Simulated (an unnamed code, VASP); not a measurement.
**Two plane-wave programs on Te**

```xyz
3
Lattice="4.3181 0.0000 0.0000 -2.1590 3.7396 0.0000 0.0000 0.0000 5.9666" Properties=species:S:1:pos:R:3 pbc="T T T"
Te    1.2288    0.0000    1.9889
Te   -0.6144    1.0642    3.9778
Te    1.5446    2.6754    0.0000
```

Alike in both runs: task relaxation of cell and atoms; functional PBE; dispersion D3(BJ); k mesh 12 × 12 × 8; occupations gaussian, width 0.1 eV; no spin polarisation.

```csv
,VASP,unnamed code
version,VASP 6.6.1,unnamed code
potentials or method,"VASP PAW PBE potentials, release 64 (Te)","scalar-relativistic, plane waves, PAW"
plane-wave cutoff (eV),600,420
valence electrons in the cell,18,48
```

|  | VASP | unnamed code | unnamed code less VASP |
| --- | --- | --- | --- |
| relaxed volume (Å³/atom) | 32.05 | 32.11 | +0.063 |
| relaxed length of the cell vector where the two differ most in proportion (Å) | 4.310 | 4.316 | +0.0062 |

VASP's potentials hold 18 valence electrons a cell and the unnamed code's 48, so a difference there can come from the potentials and not from the codes.

Neither program's run includes spin-orbit coupling.
